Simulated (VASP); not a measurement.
The system is Zn2SnO3.

```xyz
6
Lattice="4.1692 0.0000 0.0000 0.0000 4.1692 0.0000 0.0000 0.0000 4.6612" Properties=species:S:1:pos:R:3 pbc="T T T"
Zn    0.0000    0.0000    2.3306
Zn    2.0846    2.0846    0.0000
Sn    2.0846    2.0846    2.3306
O     0.0000    2.0846    0.0000
O     2.0846    0.0000    0.0000
O     0.0000    0.0000    0.0000
```

The cell was generated, and may not be a known phase.

| Item | Value |
| --- | --- |
| Program | VASP 6.6.1 |
| Task | relaxation of cell and atoms |
| Functional | PBE |
| Potentials or basis | VASP PAW PBE potentials, release 64 (Zn, Sn_d, O) |
| Cutoff | 600 eV |
| k mesh | 3 × 3 × 3 |
| Occupations | gaussian, width 0.15 eV |
| Spin | no spin polarisation |

At the start: pressure 7.7 GPa; volume 13.50 Å³/atom.

**Question.** Where does the relaxation end?

**Answer.** Over 7 steps the energy falls by 204.8 meV/atom and the volume is 14.73 Å³/atom (+9.1 %); space group P4/mmm (No. 123, to 0.1 Å) before and after.

Step by step:
```csv
step,energy change (eV),largest force (eV/Å),pressure (GPa),volume (Å³)
1,0.0000,0.0000,7.75,81.02
2,-0.9115,0.0000,-2.75,88.58
3,-1.0720,0.0000,-5.36,93.12
4,-1.2002,0.0000,1.90,87.29
5,-1.2259,0.0000,-0.55,88.90
6,-1.2259,0.0000,-0.67,88.99
7,-1.2287,0.0000,-0.28,88.36
```

Final structure:
```
Zn Sn O
1.0
     3.99897    0.00000    0.00000
     0.00000    3.99897    0.00000
     0.00000    0.00000    5.52534
Zn Sn O
2 1 3
Direct
  0.00000 0.00000 0.50000
  0.50000 0.50000 0.00000
  0.50000 0.50000 0.50000
  0.00000 0.50000 0.00000
  0.50000 0.00000 0.00000
  0.00000 0.00000 0.00000
```

Caveat: the k points lie up to 0.52 Å⁻¹ apart in the final cell, too coarse for converged energies and pressures of a metal; a cell axis changed by over 15 % at a fixed basis, so the end point is rough.

The PBE cell relaxation behind this (6 atoms in its input) took 5.4 min (wall time) on one MPI rank of Intel Xeon 8481C. Launch command: `mpirun -np 1 vasp_std > vasp.out`. The host was shared with other jobs.
